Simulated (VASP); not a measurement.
Here is a VASP 6.6.1 calculation.

Contents of INCAR:

```
  ALGO = Normal
  EDIFF = 1E-6
  ENCUT = 600
  GGA = PS
  GGA_COMPAT = F
  ISIF = 2
  ISMEAR = -1
  ISPIN = 2
  LASPH = T
  LCHARG = F
  LMAXMIX = 6
  LORBIT = 11
  LREAL = F
  LWAVE = F
  MAGMOM = 7 0
  NBANDS = 26
  NELM = 200
  PREC = Accurate
  SIGMA = 0.05
```

The input KPOINTS:

```
k-points
0
Gamma
  6 6 6
```

POSCAR

```
GdZn
1.0
    3.6180000000      0.0000000000      0.0000000000
    0.0000000000      3.6180000000      0.0000000000
    0.0000000000      0.0000000000      3.6180000000
Gd Zn
1 1
Direct
    0.0000000000      0.0000000000      0.0000000000
    0.5000000000      0.5000000000      0.5000000000
```

Potentials or basis: VASP PAW PBE potentials, release 64 (Gd, Zn).

The run is started by

```sh
$ cat potpaw_PBE.64/Gd/POTCAR potpaw_PBE.64/Zn/POTCAR > POTCAR
$ mpirun -np 1 vasp_std > vasp.out
```

Q: Predict the net moment.

A: 7.48 μB per cell.

Q: What does it give for the pressure?

A: -3.7 GPa.

Q: Predict the site moments.

A: Gd +6.94; Zn +0.01 μB.

Caveat: the cell stands under tension; the PAW data sets were made with another functional, which shifts forces and pressure a little. The state reached can hang on the start; a lower one may exist.

The PBEsol single point behind this (2 atoms in its input) took 2.4 min of wall time on one MPI rank of Intel Xeon 8481C. The host was shared with other jobs, which can slow a run.
